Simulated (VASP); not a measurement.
# CdF2 in VASP: settings compared

The runs below take CdF2 through single point, with PBEsol, PBE, r2SCAN.

Program: VASP 6.6.1. These are calculated values, not measurements. Logs are shortened: lines on timing, memory, paths and dates and some standing lists are left out, and cuts for length are marked.

### Step 1. The cell of the first run

The typed cell holds 3 atoms: a = 4.008 Å, b = 3.921 Å, c = 3.943 Å, α = 58.72°, β = 58.13°, γ = 59.34°.

### Step 2. Single point, PBEsol (atoms moved at random and the cell strained at random)

Contents of INCAR:

```
ALGO = Normal ; EDIFF = 1E-6
ENCUT = 700 ; GGA = PS
GGA_COMPAT = F ; ISIF = 2
ISMEAR = 0 ; LASPH = T
LCHARG = F ; LREAL = F
LWAVE = F ; NBANDS = 24
NELM = 120 ; PREC = Accurate
SIGMA = 0.02
```

Contents of KPOINTS:

```
k-points
0
Gamma
  8 8 8
```

Contents of POSCAR:

```
CdF2
1.0
    0.0262395600      2.8636411800      2.8043462400
    2.7737962800      0.0596990400      2.7708867600
    2.7591948000      2.8155802200      0.0743005200
Cd F
1 2
Direct
    0.0014086860     -0.0038919822      0.0043522643
    0.2471455085      0.2582628062      0.2529213066
    0.7514458055      0.7456291759      0.7427264291
```

Potentials or basis: VASP PAW PBE potentials, release 64 (Cd_sv_GW, F).

Command:

```sh
cat potpaw_PBE.64/Cd_sv_GW/POTCAR potpaw_PBE.64/F/POTCAR > POTCAR
mpirun -np 1 vasp_std > vasp.out
```

OUTCAR:

```text
EDIFF = 1E-6
   ENCUT = 700
   GGA = PS
   ISIF = 2
   ISMEAR = 0
   LASPH = T
   LREAL = F
   NELM = 120
   PREC = Accurate

 ion  position               nearest neighbor table
   1  0.001  0.996  0.004-
   2  0.247  0.258  0.253-
   3  0.751  0.746  0.743-

  LATTYP: Found a triclinic cell.
 ALAT       =     3.9428629810
 B/A-ratio  =     0.9944900492
 C/A-ratio  =     0.9798018741
 COS(alpha) =     0.0008677145
 COS(beta)  =     0.4728541591
 COS(gamma) =     0.5192202654

  Lattice vectors:

 A1 = (   2.7591948000,   2.8155802200,   0.0743005200)
 A2 = (   2.7737962800,   0.0596990400,   2.7708867600)
 A3 = (   2.7329552400,  -0.0480609600,  -2.7300457200)

Analysis of symmetry for initial positions (statically):
=====================================================================
 Subroutine PRICEL returns:
 Original cell was already a primitive cell.

 Routine SETGRP: Setting up the symmetry group for a
 triclinic supercell.

 Subroutine GETGRP returns: Found  1 space group operations
 (whereof  1 operations were pure point group operations)
 out of a pool of  2 trial point group operations.

The static configuration has the point symmetry C_1 .

Analysis of symmetry for dynamics (positions and initial velocities):
=====================================================================
 Subroutine PRICEL returns:
 Original cell was already a primitive cell.

 Routine SETGRP: Setting up the symmetry group for a
 triclinic supercell.

 Subroutine GETGRP returns: Found  1 space group operations
 (whereof  1 operations were pure point group operations)
 out of a pool of  2 trial point group operations.

The dynamic configuration has the point symmetry C_1 .

 Subroutine INISYM returns: Found  1 space group operations
 (whereof  1 operations are pure point group operations),
 and found     1 'primitive' translations

----------------------------------------------------------------------------------------

                                     Primitive cell

  volume of cell :      42.5385

  direct lattice vectors                    reciprocal lattice vectors
     0.026239560  2.863641180  2.804346240    -0.183297787  0.174884321  0.179722355
     2.773796280  0.059699040  2.770886760     0.180614889 -0.181853676  0.184008812
     2.759194800  2.815580220  0.074300520     0.182597019  0.181152909 -0.186691710

  length of vectors
     4.008177536  3.921138000  3.942862981     0.310616692  0.315518210  0.317823602

  position of ions in fractional coordinates (direct lattice)
     0.001408686  0.996108018  0.004352264
     0.247145508  0.258262806  0.252921307
     0.751445805  0.745629176  0.742726429

  ion indices of the primitive-cell ions
   primitive index   ion index
                 1           1
                 2           2
                 3           3

----------------------------------------------------------------------------------------

 KPOINTS: k-points

Automatic generation of k-mesh.
 Grid dimensions read from file:
 generate k-points for:    8    8    8

 Generating k-lattice:

  Cartesian coordinates                     Fractional coordinates (reciprocal lattice)
    -0.022912223  0.021860540  0.022465294     0.125000000  0.000000000 -0.000000000
     0.022576861 -0.022731710  0.023001102     0.000000000  0.125000000  0.000000000
     0.022824627  0.022644114 -0.023336464     0.000000000  0.000000000  0.125000000

  Length of vectors
     0.038827086  0.039439776  0.039727950

  Shift w.r.t. Gamma in fractional coordinates (k-lattice)
     0.000000000  0.000000000  0.000000000

 Subroutine IBZKPT returns following result:
 ===========================================

 Found    260 irreducible k-points:

 Following reciprocal coordinates:
            Coordinates               Weight
  0.000000  0.000000  0.000000      1.000000
  0.125000 -0.000000  0.000000      2.000000
  0.250000 -0.000000  0.000000      2.000000
  0.375000 -0.000000  0.000000      2.000000
  0.500000 -0.000000  0.000000      1.000000
 -0.000000  0.125000  0.000000      2.000000
[... 16 lines left out ...]
  0.125000  0.375000  0.000000      2.000000
  0.250000  0.375000  0.000000      2.000000
 [... further k-points ...]
   k-points           NKPTS =    260   k-points in BZ     NKDIM =    260   number of bands    NBANDS=     24
   number of dos      NEDOS =    301   number of ions     NIONS =      3
   total plane-waves  NPLWV =  46656
   dimension x,y,z NGX =    36 NGY =   36 NGZ =   36
   dimension x,y,z NGXF=    72 NGYF=   72 NGZF=   72
   ions per type =               1   2
   NGX,Y,Z   is equivalent  to a cutoff of  14.93, 15.26, 15.18 a.u.
   NGXF,Y,Z  is equivalent  to a cutoff of  29.86, 30.53, 30.36 a.u.
 SYSTEM =  unknown system
   PREC   = accura    normal or accurate (medium, high low for compatibility)
   ISTART =      0    job   : 0-new  1-cont  2-samecut
   ICHARG =      2    charge: 1-file 2-atom 10-const
   ISPIN  =      1    spin polarized calculation?
   LNONCOLLINEAR =      F non collinear calculations
   LSORBIT =      F    spin-orbit coupling
   LASPH  =      T    aspherical Exc in radial PAW
   ENCUT  =  700.0 eV  51.45 Ry    7.17 a.u.   8.65  8.46  8.51*2*pi/ulx,y,z
   NELM   =    120;   NELMIN=  2; NELMDL= -5     # of ELM steps
   EDIFF  = 0.1E-05   stopping-criterion for ELM
   LREAL  =      F    real-space projection
   EDIFFG = 0.1E-04   stopping-criterion for IOM
   NSW    =      0    number of steps for IOM
   IBRION =     -1    ionic relax: 0-MD 1-quasi-New 2-CG
   NFREE  =      0    steps in history (QN), initial steepest desc. (CG)
   ISIF   =      2    stress and relaxation
   ISYM   =      2    0-nonsym 1-usesym 2-fastsym
   POTIM  = 0.5000    time-step for ionic-motion
   TEBEG  =    0.0;   TEEND  =   0.0 temperature during run
   PSTRESS=    0.0 pullay stress
   NELECT =      34.0000    total number of electrons
   NUPDOWN=      -1.0000    fix difference up-down
   EMIN   =  10.00;   EMAX   =-10.00  energy-range for DOS
   EFERMI =   0.00;   METHOD = LEGACY
   ISMEAR =     0;   SIGMA  =   0.02  broadening in eV -4-tet -1-fermi 0-gaus
   EFERMI_NEDOS =   21; number of points for ismear=-14 and -15
   IALGO  =     38    algorithm
   IMIX   =      4    mixing-type and parameters
     AMIX     =   0.40;   BMIX     =  1.00
     AMIX_MAG =   1.60;   BMIX_MAG =  1.00
  volume/ion in A,a.u.               =      14.18        95.69
  Fermi-wavevector in a.u.,A,eV,Ry     =   1.519289  2.871039 31.405487  2.308238
  Thomas-Fermi vector in A             =   2.628295
   LORBIT       =      0    0 simple, 1 ext, 2 COOP (PROOUT), +10 PAW based schemes
   GGA     = PS    functional components
   LHFCALC =     F    Hartree Fock is set to
   AEXX    =    0.0000 exact exchange contribution
   IVDW    =     0    specifies the selected vdW correction
   LEPSILON=     F    determine dielectric tensor
   LRPA    =     F    only Hartree local field effects (RPA)
 non-spin polarized calculation
 Gauss-broadening in eV      SIGMA  =   0.02
  energy-cutoff  :      700.00
  volume of cell :       42.54
 maximum number of plane-waves:      1809
   NGX = 17   NGY = 17   NGZ = 17

 number of electron      33.9999999 magnetization

 Free energy of the ion-electron system (eV)
  ---------------------------------------------------
  ext. energy  EPLUGINS =         0.00000000
  ---------------------------------------------------
  free energy    TOTEN  =       -11.61758371 eV

  energy without entropy =      -11.61758371  energy(sigma->0) =      -11.61758371

 E-fermi :  -0.1182     XC(G=0): -10.3772

 val. band max:       -0.2103247758   @ k =  -0.2500   0.5000   0.2500
 cond. band min:       2.4224123645   @ k =   0.0000   0.0000   0.0000
 fundamental gap:      2.6327371403
 Fermi energy:        -0.1182270237

 k-point     1 :       0.0000    0.0000    0.0000
  band No.  band energies     occupation
      1     -98.7069      2.00000
      2     -59.8431      2.00000
      3     -59.8234      2.00000
      4     -59.8063      2.00000
      5     -20.5249      2.00000
      6     -19.6078      2.00000
[... 16 lines left out ...]
     23      18.6302      0.00000
     24      19.0815      0.00000

 k-point     2 :       0.1250   -0.0000    0.0000
  band No.  band energies     occupation
      1     -98.7069      2.00000
      2     -59.8431      2.00000
      3     -59.8236      2.00000
      4     -59.8064      2.00000
      5     -20.4842      2.00000
      6     -19.6431      2.00000
[... 16 lines left out ...]
     23      18.2688      0.00000
     24      18.6343      0.00000

 k-point     3 :       0.2500   -0.0000    0.0000
  band No.  band energies     occupation
      1     -98.7069      2.00000
      2     -59.8433      2.00000
      3     -59.8240      2.00000
      4     -59.8065      2.00000
      5     -20.3733      2.00000
      6     -19.7398      2.00000
[... 16 lines left out ...]
     23      17.9339      0.00000
     24      18.1945      0.00000

 k-point     4 :       0.3750   -0.0000    0.0000
  band No.  band energies     occupation
      1     -98.7068      2.00000
      2     -59.8434      2.00000
      3     -59.8244      2.00000
      4     -59.8066      2.00000
      5     -20.2201      2.00000
      6     -19.8772      2.00000
[... 16 lines left out ...]
     23      17.4551      0.00000
     24      17.7747      0.00000

 k-point     5 :       0.5000   -0.0000    0.0000
  band No.  band energies     occupation
      1     -98.7068      2.00000
      2     -59.8435      2.00000
      3     -59.8246      2.00000
      4     -59.8066      2.00000
      5     -20.0857      2.00000
      6     -20.0045      2.00000
[... 451 lines left out ...]
 k-point    22 :       0.0000    0.3750   -0.0000
  band No.  band energies     occupation
      1     -98.7068      2.00000
      2     -59.8434      2.00000
      3     -59.8239      2.00000
      4     -59.8075      2.00000
      5     -20.2098      2.00000
      6     -19.8807      2.00000
[... 16 lines left out ...]
     23      17.4084      0.00000
     24      17.8729      0.00000

 k-point    23 :       0.1250    0.3750    0.0000
  band No.  band energies     occupation
      1     -98.7068      2.00000
      2     -59.8435      2.00000
      3     -59.8238      2.00000
      4     -59.8074      2.00000
      5     -20.2409      2.00000
      6     -19.8490      2.00000
[... 16 lines left out ...]
     23      17.9735      0.00000
     24      19.6401      0.00000

 k-point    24 :       0.2500    0.3750    0.0000
  band No.  band energies     occupation
      1     -98.7068      2.00000
      2     -59.8436      2.00000
      3     -59.8238      2.00000
      4     -59.8074      2.00000
      5     -20.2303      2.00000
      6     -19.8487      2.00000
[... 16 lines left out ...]
     23      19.0073      0.00000
     24      19.6063      0.00000

 [... further k-points ...]
[... 5 lines left out ...]
  --------------------------------------------------------------------------------------
  -------------------------------------------------------------------------------------
  Total       -1.7941093     -2.3916413     -1.8069021      0.0152217     -0.0918905     -0.0244205
  in kB      -67.5735915    -90.0791228    -68.0554210      0.5733136     -3.4609768     -0.9197789
  external PRESSURE =     -75.2360451 kB  Pullay stress =       0.0000000 kB

 VOLUME and BASIS-vectors are now :
 -----------------------------------------------------------------------------
  energy-cutoff  :      700.00
  volume of cell :       42.54
      direct lattice vectors                 reciprocal lattice vectors
     0.026239560  2.863641180  2.804346240    -0.183297787  0.174884321  0.179722355
     2.773796280  0.059699040  2.770886760     0.180614889 -0.181853676  0.184008812
     2.759194800  2.815580220  0.074300520     0.182597019  0.181152909 -0.186691710

 POSITION                                       TOTAL-FORCE (eV/Angst)
 -----------------------------------------------------------------------------------
      2.77505      0.07575      2.76438        -0.005098     -0.082006      0.059622
      1.42071      1.43527      1.42749        -0.152359      0.012740     -0.080280
      4.13727      4.28759      4.22855         0.157457      0.069266      0.020657
 -----------------------------------------------------------------------------------
    total drift:                                0.000506     -0.000285      0.000447

  FREE ENERGIE OF THE ION-ELECTRON SYSTEM (eV)
  ---------------------------------------------------
  free  energy   TOTEN  =       -11.6175837127 eV

  energy  without entropy=      -11.6175837127  energy(sigma->0) =      -11.61758371
```

Wall time 9 min (1 thread of Intel Xeon Platinum 8259CL at 2.50GHz (Skylake/Cascade Lake), shared host); peak memory 0.55 GiB.

What came out:

```
Free energy            : -11.6176 eV
Pressure               : -7.5 GPa
Largest force          : 0.173 eV/Å
Band gap on the k mesh : 2.63 eV (least direct gap 3.11 eV)
```

Forces on the atoms (eV/Å):
```
Cd  -0.005 -0.082  0.060
F   -0.152  0.013 -0.080
F    0.157  0.069  0.021
```

Caveat: the cell differs from its parent crystal (atoms moved at random and the cell strained at random); the cell stands under tension; the PAW data sets were made with another functional, which shifts forces and pressure a little. A k mesh can miss the band edges.

### Step 3. Single point, PBE (strained)

Contents of INCAR:

```
SYSTEM = CdF2
PREC = Accurate ; ENCUT = 600
EDIFF = 1E-6 ; ISMEAR = 0
SIGMA = 0.02 ; LREAL = .False.
LASPH = .True. ; NELM = 120
ALGO = Normal ; ISIF = 2
LWAVE = .False. ; LCHARG = .True.
GGA = PE ; LELF = .True.
LVHAR = .True. ; NBANDS = 20
GGA_COMPAT = .False.
```

Contents of KPOINTS:

```
Automatic mesh
0
Gamma
  8 8 8
  0 0 0
```

Contents of POSCAR:

```
CdF2
1.0
    0.0000000000      2.7036984000      2.7036984000
    2.7036984000      0.0000000000      2.7036984000
    2.7036984000      2.7036984000      0.0000000000
Cd F
1 2
Direct
    0.0000000000      0.0000000000      0.0000000000
    0.2500000000      0.2500000000      0.2500000000
    0.7500000000      0.7500000000      0.7500000000
```

Potentials or basis: VASP PAW PBE potentials, release 64 (Cd, F).

Command:

```sh
cat potpaw_PBE.64/Cd/POTCAR potpaw_PBE.64/F/POTCAR > POTCAR
mpirun -np 1 vasp_std > vasp.out
```

Run time: 14 s. Hardware: 1 thread of Intel Xeon Platinum 8488C (Sapphire Rapids), shared host; peak memory 0.18 GiB.

It converged, with:

* Free energy: -10.8784 eV
* Pressure: 4.7 GPa
* Band gap on the k mesh: 3.03 eV (least direct gap 3.54 eV)

Levels at points of the mesh, in eV from the valence-band top:
```csv
k point,band 10,band 11,band 12,band 13,band 14,band 15,band 16,band 17
"(0.00, 0.00, 0.00)",-0.94,-0.51,-0.51,-0.51,3.03,12.65,12.65,12.65
"(0.50, 0.00, 0.00)",-1.80,-1.80,-0.40,-0.40,7.09,9.13,14.41,14.41
"(0.50, 0.50, 0.00)",-2.90,-0.48,-0.09,-0.09,7.92,9.60,11.90,14.19
```

Caveat: the cell differs from its parent crystal (strained); the cell stands under pressure. A k mesh can miss the band edges.

### Step 4. Single point, r2SCAN (strained)

Contents of POSCAR:

```
CdF2
1.0
    0.0000000000      2.7477183600      2.7477183600
    2.7477183600      0.0000000000      2.7477183600
    2.7477183600      2.7477183600      0.0000000000
Cd F
1 2
Direct
    0.0000000000      0.0000000000      0.0000000000
    0.2500000000      0.2500000000      0.2500000000
    0.7500000000      0.7500000000      0.7500000000
```

Contents of INCAR.step1:

```
SYSTEM = CdF2
ALGO = Normal
EDIFF = 1E-5
ENCUT = 660
GGA = PE
GGA_COMPAT = .FALSE.
ISMEAR = 0
LASPH = .TRUE.
LCHARG = .FALSE.
LREAL = .FALSE.
LWAVE = .TRUE.
NBANDS = 20
NELM = 120
PREC = Accurate
SIGMA = 0.02
```

Contents of INCAR.step2:

```
SYSTEM = CdF2
ALGO = Normal
EDIFF = 1E-6
ENCUT = 660
GGA_COMPAT = .FALSE.
ISIF = 2
ISMEAR = 0
ISTART = 1
LASPH = .TRUE.
LCHARG = .FALSE.
LMIXTAU = .TRUE.
LREAL = .FALSE.
LWAVE = .FALSE.
METAGGA = R2SCAN
NBANDS = 20
NELM = 120
PREC = Accurate
SIGMA = 0.02
```

Contents of KPOINTS:

```
k-points
0
G
  8 8 8
  0 0 0
```

Command:

```sh
cat potpaw_PBE.64/Cd/POTCAR potpaw_PBE.64/F/POTCAR > POTCAR
cp INCAR.step1 INCAR
mpirun -np 1 vasp_std > vasp.out
cp INCAR.step2 INCAR
mpirun -np 1 vasp_std > vasp.out
```

Wall time 86 s (1 thread of Intel Xeon Platinum 8488C (Sapphire Rapids), shared host); peak memory 0.23 GiB.

It converged, with:

```
Free energy            : -33.6990 eV
Pressure               : -5.3 GPa
Band gap on the k mesh : 3.54 eV (least direct gap 4.12 eV)
```

Levels at points of the mesh, in eV from the valence-band top:
```tsv
k point	band 10	band 11	band 12	band 13	band 14	band 15	band 16	band 17
(0.00, 0.00, 0.00)	-0.84	-0.57	-0.57	-0.57	3.54	13.31	13.31	13.31
(0.50, 0.00, 0.00)	-1.63	-1.63	-0.44	-0.44	7.52	9.50	15.05	15.05
(0.50, 0.50, 0.00)	-2.67	-0.41	-0.08	-0.08	8.37	10.20	12.05	14.75
```

Caveat: the cell differs from its parent crystal (strained); the cell stands under tension; the PAW data sets were made with another functional, which shifts forces and pressure a little. A k mesh can miss the band edges.

### Step 5. Summary

| level | potentials or basis | cell | cutoff (eV) | gap on the mesh (eV) | pressure (GPa) |
| --- | --- | --- | --- | --- | --- |
| PBEsol | VASP PAW PBE potentials, release 64 (Cd_sv_GW, F) | a = 4.008, b = 3.921, c = 3.943 Å, angles 58.7, 58.1, 59.3°, 3 atoms, atomic positions A | 700 | 2.63 | -7.5 |
| PBE | VASP PAW PBE potentials, release 64 (Cd, F) | a = 3.824 Å, angles 60.0°, 3 atoms, atomic positions B | 600 | 3.03 | 4.7 |
| r2SCAN | VASP PAW PBE potentials, release 64 (Cd, F) | a = 3.886 Å, angles 60.0°, 3 atoms, atomic positions B | 660 | 3.54 | -5.3 |

Alike in all rows: task single point; no spin polarisation; k mesh 8 × 8 × 8; smearing gaussian 0.02 eV.

Caveats: the cell stands under tension (at least some runs); the PAW data sets were made with another functional, which shifts forces and pressure a little (at least some runs); the cell stands under pressure (at least some runs).

Absolute energies hang on the potentials; compare differences alone.
